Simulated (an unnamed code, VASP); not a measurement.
One calculation of AlP, two programs

```
Al P
1.0
     0.00000    2.71689    2.71689
     2.71689    0.00000    2.71689
     2.71689    2.71689    0.00000
Al P
1 1
Direct
  0.00000 0.00000 0.00000
  0.25000 0.25000 0.25000
```

Alike in both runs: task single point; functional LDA; k mesh 8 × 8 × 8; no spin polarisation.

|  | VASP | unnamed code |
| --- | --- | --- |
| version | VASP 6.6.1 | unnamed code |
| potentials or method | VASP PAW LDA potentials, release 64 (Al, P), cutoff 500 eV | scalar-relativistic, plane waves, PAW |
| occupations | gaussian, width 0.01 eV | fixed |
| valence electrons in the cell | 8 | 8 |

```csv
,VASP,unnamed code,unnamed code less VASP
gap on the k mesh at the Fermi level (eV),1.41,1.42,+0.005
least direct gap on the mesh (eV),3.24,3.23,-0.016
```

LDA's correlation is that of Perdew and Zunger in VASP and of Perdew and Wang (1992) in the unnamed code.

Run times:

|  | VASP | unnamed code |
| --- | --- | --- |
| wall time | not given | 0.27 s |
| run on | 1 core | 4 threads |
| processor | Intel Xeon 8259CL | AMD EPYC 9R45 (Zen 5) |
| launch command | `mpirun -np 1 vasp_std > vasp.out` | `dft run input.yaml --threads 4 --pin off --max-ram 10240MiB --backend cpu --events-out ev --progress --plain --runs-dir out` |

Each time is that of a single run on a host shared with other jobs, which can slow it. A run may also have computed things that aren't shown. The unnamed code was a development build. These times show the scale of the cost.
